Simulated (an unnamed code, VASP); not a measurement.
Two plane-wave programs on GeCl5

```
Ge Cl
1.0
     3.68724    0.00000    0.00000
    -1.84362    3.19324    0.00000
     0.00000    0.00000   18.45051
Ge Cl
1 5
Direct
  0.00000 0.00000 0.00000
  0.66667 0.33333 0.16976
  0.00000 0.00000 0.33337
  0.66667 0.33333 0.50000
  0.00000 0.00000 0.66663
  0.66667 0.33333 0.83024
```

Change from the starting cell: species swapped into the Li5Mg type (P-6m2, No. 187).

Alike in both runs: task single point; functional PBE; k mesh 6 × 6 × 1; occupations gaussian, width 0.1 eV; no spin polarisation.

```csv
,VASP,unnamed code
version,VASP 6.6.1,unnamed code
potentials or method,"VASP PAW PBE potentials, release 64 (Ge_d, Cl)","scalar-relativistic, plane waves, PAW"
plane-wave cutoff (eV),520,420
valence electrons in the cell,49,49
```

The unnamed code gave:

| Quantity | Value |
| --- | --- |
| gap on the k mesh at the Fermi level (eV) | none |
| pressure (GPa) | -4.8 |
| traceless stress, the component that is largest in VASP (GPa) | -1.11 |
| rms of the force components (eV/Å) | 0.278 |

Task: Which values does VASP return?

Result: gap on the k mesh at the Fermi level (eV): none; pressure (GPa): -4.9; traceless stress, the component that is largest in VASP (GPa): -1.11; rms of the force components (eV/Å): 0.279.

Atom by atom the forces differ by 0.000 eV/Å (rms over components). A gap of «none» marks a metal or a gap that the smearing closes.

How long it took:

|  | VASP | unnamed code |
| --- | --- | --- |
| wall time | not given | 10 s |
| run on | 1 core | 1 thread |
| processor | Intel Xeon 6975P-C (Granite Rapids) | Intel Xeon at 2.5 GHz (Skylake/Cascade Lake) |
| launch command | `mpirun -np 1 vasp_std > vasp.out` | `dft run input.yaml --threads 1 --pin off --max-ram 2560MiB --backend cpu --events-out ev --progress --plain --runs-dir out` |

Each run was timed once on a host shared with other jobs, which can slow it. A time includes anything else that the run computed. The unnamed code was a development build.
